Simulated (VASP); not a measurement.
The system is Ru.

```xyz
2
Lattice="2.7058 0.0000 0.0000 -1.3529 2.3433 0.0000 0.0000 0.0000 4.2819" Properties=species:S:1:pos:R:3 pbc="T T T"
Ru    0.0000    1.5622    1.0705
Ru    1.3529    0.7811    3.2114
```

| Property | Result |
| --- | --- |
| Program | VASP 6.6.1 |
| Task | relaxation of cell and atoms |
| Functional | RPBE |
| Potentials or basis | VASP PAW PBE potentials, release 64 (Ru_pv) |
| Cutoff | 600 eV |
| k mesh | 14 × 14 × 8 |
| Occupations | fermi-dirac, width 0.1 eV |
| Spin | no spin polarisation |

At the start: pressure 9.1 GPa; volume 13.57 Å³/atom.

Task: How do energy, volume and symmetry change on relaxing?

Result: Over 7 steps the energy falls by 11.0 meV/atom and the volume is 13.97 Å³/atom (+2.9 %); space group P6_3/mmc (No. 194, to 0.1 Å) before and after.

Step by step:
| step | energy change (eV) | largest force (eV/Å) | pressure (GPa) | volume (Å³) |
| --- | --- | --- | --- | --- |
| 1 | 0.0000 | 0.0000 | 9.11 | 27.15 |
| 2 | 0.1336 | 0.0000 | -19.52 | 30.30 |
| 3 | -0.0219 | 0.0000 | -0.23 | 27.97 |
| 4 | -0.0219 | 0.0000 | -0.09 | 27.95 |
| 5 | -0.0219 | 0.0000 | 0.08 | 27.93 |
| 6 | -0.0220 | 0.0000 | 0.10 | 27.93 |
| 7 | -0.0220 | 0.0000 | 0.09 | 27.93 |

Final structure:
```xyz
2
Lattice="2.7347 0.0000 0.0000 -1.3673 2.3683 0.0000 0.0000 0.0000 4.3130" Properties=species:S:1:pos:R:3 pbc="T T T"
Ru    0.0000    1.5789    1.0782
Ru    1.3673    0.7894    3.2347
```

Caveat: the PAW data sets were made with another functional, which shifts forces and pressure a little.

Cost: the RPBE cell relaxation behind this (2 atoms in its input) took 4.8 min of wall time on one MPI rank of Intel Xeon Platinum 8259CL (Skylake/Cascade Lake). Command: `mpirun -np 1 vasp_std > vasp.out`. The host was shared with other jobs, which can slow a run.
